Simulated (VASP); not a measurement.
Runs of VASP 6.6.1 on KCl. The structure is that of space group Fm-3m (No. 225), or close to it. The cells are those of the table. 

```tsv
cell	gap on the mesh (eV)	pressure (GPa)
a = 4.486, b = 4.486, c = 4.463 Å, angles 60.2, 60.2, 59.7°, 2 atoms	(b)	(a)
a = 4.419, b = 4.419, c = 4.463 Å, angles 59.7, 59.7, 60.7°, 2 atoms	5.21	1.0
a = 4.508, b = 4.508, c = 4.463 Å, angles 60.3, 60.3, 59.3°, 2 atoms	5.08	0.3
a = 4.397, b = 4.397, c = 4.329 Å, angles 60.5, 60.5, 59.0°, 2 atoms	5.36	2.0
a = 4.531, b = 4.531, c = 4.463 Å, angles 60.5, 60.5, 59.0°, 2 atoms	5.05	0.1
a = 4.508, b = 4.508, c = 4.553 Å, angles 59.7, 59.7, 60.7°, 2 atoms	5.01	-0.1
a = 4.441, b = 4.441, c = 4.419 Å, angles 60.2, 60.2, 59.7°, 2 atoms	5.22	1.0
```

Alike in all rows: task electric field gradients; level PBE; potentials or basis VASP PAW PBE potentials, release 64 (K_sv, Cl); no spin polarisation; k mesh 7 × 7 × 7; cutoff (eV) 400; smearing fermi-dirac 0.03 eV.

Question: Estimate the missing entries.

Answer: (a) 0.4; (b) 5.12.

A k mesh can miss the band edges.

Timing: 7 timed runs behind this (inputs of 2 atoms) needed 27 to 30 s of wall time each (median 27 s), on one MPI rank of Intel Xeon Platinum 8259CL (Skylake/Cascade Lake). Launch command: `mpirun -np 1 vasp_std > vasp.out`. The hosts were shared, so the times are rough.
